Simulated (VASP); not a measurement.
**BN: single point with PBE+D3(BJ)**

Crystal: BN.

```xyz
4
Lattice="2.5063 0.0000 0.0000 -1.2532 2.1705 0.0000 0.0000 0.0000 6.6155" Properties=species:S:1:pos:R:3 pbc="T T T"
B     0.0000    1.4470    1.6539
B     1.2532    0.7235    4.9616
N     0.0000    1.4470    4.9616
N     1.2532    0.7235    1.6539
```

- Program: VASP 6.6.1
- Task: single point
- Functional: PBE
- Dispersion: D3(BJ)
- Potentials or basis: VASP PAW PBE potentials, release 64 (B, N)
- Cutoff: 600 eV
- k mesh: 18 × 18 × 6
- Occupations: gaussian, width 0.02 eV
- Spin: no spin polarisation
- Dipole correction: no
- Further INCAR settings: ALGO = Normal; EDIFF = 1e-06; NBANDS = 16

* Pressure: -0.1 GPa
* Band gap on the k mesh: 4.23 eV (least direct gap 4.64 eV)
* Dispersion energy per atom: -0.142 eV

Stress tensor (GPa, compression positive):
```
 0.03  0.00  0.00
 0.00  0.03  0.00
 0.00  0.00 -0.24
```

Levels at points of the mesh, in eV from the valence-band top:
```tsv
k point	band 6	band 7	band 8	band 9	band 10	band 11
(0.00, 0.00, 0.00)	-1.37	-1.34	-1.34	5.24	10.31	11.48
(0.50, 0.00, 0.00)	-4.11	-1.49	-0.46	4.23	5.62	9.47
(0.00, 0.00, 0.50)	-1.36	-1.36	-1.36	7.63	7.63	11.55
(0.50, 0.00, 0.50)	-4.15	-0.95	-0.95	4.69	4.69	9.85
```

It took 48 s on 1 thread of Intel Xeon 8481C (shared host), peak memory 0.23 GiB.

A k mesh can miss the band edges.
